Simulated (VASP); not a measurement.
CdTe:

```xyz
2
Lattice="0.0000 3.3087 3.3087 3.3087 0.0000 3.3087 3.3087 3.3087 0.0000" Properties=species:S:1:pos:R:3 pbc="T T T"
Cd    0.0000    0.0000    0.0000
Te    1.6543    1.6543    1.6543
```

| Property | Result |
| --- | --- |
| Program | VASP 6.6.1 |
| Task | relaxation of cell and atoms |
| Functional | LDA |
| Potentials or basis | VASP PAW LDA potentials, release 64 (Cd, Te) |
| Cutoff | 500 eV |
| k mesh | 10 × 10 × 10 |
| Occupations | gaussian, width 0.02 eV |
| Spin | no spin polarisation |

At the start: pressure -3.4 GPa; volume 36.22 Å³/atom.

**Question.** Where does the relaxation end?

**Answer.** Over 3 steps the energy falls by 35.7 meV/atom and the volume is 33.09 Å³/atom (-8.7 %); space group F-43m (No. 216, to 0.1 Å) before and after.

The path:
```
step  energy change (eV)  largest force (eV/Å)  pressure (GPa)  volume (Å³)
   1              0.0000                0.0000           -3.35        72.44
   2             -0.0669                0.0000            1.03        64.78
   3             -0.0713                0.0000            0.00        66.17
```

Final structure:
```
Cd Te
1.0
     0.00000    3.21031    3.21031
     3.21031    0.00000    3.21031
     3.21031    3.21031    0.00000
Cd Te
1 1
Cartesian
  0.0000 0.0000 0.0000
  1.6052 1.6052 1.6052
```

Time and hardware: the LDA cell relaxation behind this (2 atoms in its input) took 77 s of wall time on one MPI rank of Intel Xeon (Emerald Rapids). Command: `mpirun -np 1 vasp_std > vasp.out`. The host was shared with other jobs.
